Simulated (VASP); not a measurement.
Wanted: the native input for a VASP 6.6.1 run.

- Task: single point
- Functional: PBE
- Potentials or basis: VASP PAW PBE potentials, release 64 (W_sv, F)
- Cutoff: 520 eV
- k mesh: 18 × 18 × 4
- Occupations: gaussian, width 0.1 eV
- Spin: no spin polarisation
- Dipole correction: no
- k mesh for the DOS: 27 × 27 × 6
- Occupations for the DOS: tetrahedron
- Further INCAR settings: ALGO = Fast; EDIFF = 1e-06; NBANDS = 52

The system is WF.

```xyz
8
Lattice="2.8067 0.0000 0.0000 -1.4034 2.4307 0.0000 0.0000 0.0000 17.8508" Properties=species:S:1:pos:R:3 pbc="T T T"
W     0.0000    1.6205    3.1535
W     1.4034    0.8102   12.0789
W     0.0000    1.6205    5.7719
W     1.4034    0.8102   14.6973
F     0.0000    1.6205   10.5556
F     1.4034    0.8102    1.6302
F     0.0000    1.6205   16.2206
F     1.4034    0.8102    7.2952
```

The input as run:

POSCAR

```
WF
1.0
    2.8067329843      0.0000000000      0.0000000000
   -1.4033664921      2.4307020661      0.0000000000
    0.0000000000      0.0000000000     17.8507881894
W F
4 4
Direct
    0.3333333333      0.6666666667      0.1766586203
    0.6666666667      0.3333333333      0.6766586203
    0.3333333333      0.6666666667      0.3233413797
    0.6666666667      0.3333333333      0.8233413797
    0.3333333333      0.6666666667      0.5913254892
    0.6666666667      0.3333333333      0.0913254892
    0.3333333333      0.6666666667      0.9086745108
    0.6666666667      0.3333333333      0.4086745108
```

INCAR.step1

```
ALGO     = Fast           # electronic algorithm
EDIFF    = 1E-6           # SCF threshold, eV
ENCUT    = 520            # plane-wave cutoff, eV
GGA      = PE             # functional
ISIF     = 2              # what is computed and relaxed
ISMEAR   = 0              # smearing method
LASPH    = True           # aspherical terms in the spheres
LCHARG   = True           # write CHGCAR
LMAXMIX  = 4              # l up to which the mixer works
LREAL    = False          # projectors in reciprocal space
LWAVE    = False          # write WAVECAR
NBANDS   = 52             # bands
NELM     = 60             # most SCF steps
PREC     = Accurate       # precision mode
SIGMA    = 0.1            # smearing width, eV
```

KPOINTS.step1

```
k-points
0
Gamma
  18 18 4
```

INCAR.step2

```
ALGO     = Fast           # electronic algorithm
EDIFF    = 1E-6           # SCF threshold, eV
ENCUT    = 520            # plane-wave cutoff, eV
GGA      = PE             # functional
ICHARG   = 11             # starting density
ISIF     = 2              # what is computed and relaxed
ISMEAR   = -5             # smearing method
LASPH    = True           # aspherical terms in the spheres
LCHARG   = False          # write CHGCAR
LMAXMIX  = 4              # l up to which the mixer works
LORBIT   = 10             # projections on sites
LREAL    = False          # projectors in reciprocal space
LWAVE    = False          # write WAVECAR
NBANDS   = 52             # bands
NEDOS    = 2001           # points of the DOS
NELM     = 60             # most SCF steps
PREC     = Accurate       # precision mode
SIGMA    = 0.1            # smearing width, eV
```

KPOINTS.step2

```
k-points
0
Gamma
  27 27 6
```

Potentials or basis: VASP PAW PBE potentials, release 64 (W_sv, F).

Launch:

```sh
$ cat potpaw_PBE.64/W_sv/POTCAR potpaw_PBE.64/F/POTCAR > POTCAR
$ cp INCAR.step1 INCAR
$ cp KPOINTS.step1 KPOINTS
$ mpirun -np 1 vasp_std > vasp.out
$ cp INCAR.step2 INCAR
$ cp KPOINTS.step2 KPOINTS
$ mpirun -np 1 vasp_std > vasp.out
```

It gave:

| Item | Value |
| --- | --- |
| Valence electrons inside the program's atomic spheres | W 11.97; F 6.06 |

Wall time 53 min on 1 thread of Oxide Virtual Turin-like Processor, with other jobs on the host, peak memory 1.2 GiB.
